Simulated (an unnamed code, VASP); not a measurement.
WC in VASP and in the unnamed code

```
CELL_PARAMETERS angstrom
0.00000 2.30305 2.17269
2.17269 0.00000 2.17269
2.17269 2.30305 0.00000
ATOMIC_POSITIONS crystal
W 0.00000 0.00000 0.00000
C 0.50000 0.50000 0.50000
```

Change from the starting cell: strain +0.0600 x Voigt [0, 1, 0, 0, 0, 0], atoms carried along.

Alike in both runs: task single point; functional PBEsol; k mesh 24 × 24 × 24; occupations gaussian, width 0.15 eV; no spin polarisation.

|  | VASP | unnamed code |
| --- | --- | --- |
| version | VASP 6.6.1 | unnamed code |
| potentials or method | VASP PAW PBE potentials, release 64 (W_sv, C) | scalar-relativistic, plane waves, PAW |
| plane-wave cutoff (eV) | 520 | 420 |
| valence electrons in the cell | 18 | 18 |

```csv
,VASP,unnamed code,unnamed code less VASP
gap on the k mesh at the Fermi level (eV),none,none,-
pressure (GPa),-16.7,-17.6,-0.86
"traceless stress, the component that is largest in VASP (GPa)",-15.51,-15.39,+0.119
```

VASP's potentials were made for PBE, not for PBEsol. A gap of «none» marks a metal or a gap that the smearing closes. With one functional, cell and mesh, what is left measures potentials, basis and numerics.

Spin-orbit coupling is off throughout.

Cost of the runs:

- unnamed code: 22 s of wall time on 1 thread of an Arm Neoverse V1, started by `dft run input.yaml --threads 1 --pin off --max-ram 2560MiB --backend cpu --events-out ev --progress --plain --runs-dir out`.

Each time is that of a single run on a host shared with other jobs, which can slow it. A time includes anything else that the run computed. The unnamed code was a development build.
